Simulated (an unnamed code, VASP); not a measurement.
BaTiO3: VASP beside the unnamed code

INCAR

```
SYSTEM = BaTiO3
  PREC = Accurate
  ENCUT = 520
  EDIFF = 1E-7
  ISMEAR = 0
  SIGMA = 0.05
  LREAL = .FALSE.
  LASPH = .TRUE.
  NELM = 150
  ALGO = Normal
  ISIF = 2
  LWAVE = .FALSE.
  LCHARG = .FALSE.
  LMAXMIX = 4
  LDAU = .TRUE.
  LDAUTYPE = 2
  LDAUL = -1 2 -1
  LDAUU = 0 4 0
  LDAUJ = 0 0 0
  LDAUPRINT = 1
  GGA = PE
  NBANDS = 28
```

Contents of KPOINTS:

```
regular mesh
0
G
  6 6 6
  0 0 0
```

File POSCAR:

```
BaTiO3
1.0
    2.9461832477      1.7009796911      2.4164351857
   -2.9461832477      1.7009796911      2.4164351857
    0.0000000000     -3.4019593823      2.4164351856
Ba Ti O
1 1 3
Direct
    0.0026800181      0.0026800181      0.0026800181
    0.5127992509      0.5127992509      0.5127992509
    0.4903227049      0.4903227049      0.9825753212
    0.4903227049      0.9825753212      0.4903227049
    0.9825753212      0.4903227049      0.4903227049
```

Input for the unnamed code:

```yaml
crystal:
  lattice:
    - [2.9461832477, 1.7009796911, 2.4164351857]
    - [-2.9461832477, 1.7009796911, 2.4164351857]
    - [0.0, -3.4019593823, 2.4164351856]
  atoms:
    - { symbol: Ba, position: [0.0026800181, 0.0026800181, 0.0026800181] }
    - { symbol: Ti, position: [0.5127992509, 0.5127992509, 0.5127992509] }
    - { symbol: O, position: [0.4903227049, 0.4903227049, 0.9825753212] }
    - { symbol: O, position: [0.4903227049, 0.9825753212, 0.4903227049] }
    - { symbol: O, position: [0.9825753212, 0.4903227049, 0.4903227049] }
basis:
  ecutwfc: 420
kpoints:
  mp_grid: { grid: [6, 6, 6] }
hamiltonian:
  xc: pbe
  hubbard: { sites: [{ species: Ti, l: d, u_eff: 4.0 }] }
scf:
  occupations: { method: gaussian, width: 0.05 }
output:
  forces: true
  stress: true
  eigenvalues: true
```

Change from the starting cell: strain +0.030 along x and y, +0.030 along z, atoms carried along.

Alike in both runs: task single point; functional PBE; k mesh 6 × 6 × 6; occupations gaussian, width 0.05 eV; no spin polarisation; Hubbard terms Ti d U = 4.0 eV.

```csv
,VASP,unnamed code
version,VASP 6.6.1,unnamed code
potentials or method,"VASP PAW PBE potentials, release 64 (Ba_sv, Ti_sv, O)","scalar-relativistic, plane waves, PAW"
plane-wave cutoff (eV),520,420
valence electrons in the cell,40,40
```

```tsv
	VASP	unnamed code	unnamed code less VASP
gap on the k mesh at the Fermi level (eV)	2.37	2.38	+0.003
least direct gap on the mesh (eV)	2.83	2.82	-0.005
pressure (GPa)	-8.9	-11.4	-2.45
traceless stress, the component that is largest in VASP (GPa)	0.20	0.45	+0.252
rms of the force components (eV/Å)	0.112	0.304	+0.1916
```

The programs project onto different local orbitals, so the same U acts differently, and such runs can settle in different states. Atom by atom the forces differ by 0.194 eV/Å (rms over components).

Neither program's run includes spin-orbit coupling.

Time and hardware:

|  | VASP | unnamed code |
| --- | --- | --- |
| wall time | not given | 5.5 s |
| run on | 1 core | 2 threads |
| processor | Intel Xeon 6975P-C (Granite Rapids) | Arm Neoverse V1 |
| launch command | `mpirun -np 1 vasp_std > vasp.out` | `dft run input.yaml --threads 2 --pin off --max-ram 5120MiB --backend cpu --events-out ev --progress --plain --runs-dir out` |

Each time is that of a single run on a host shared with other jobs, which can slow it. A time includes anything else that the run computed. The unnamed code was a development build.
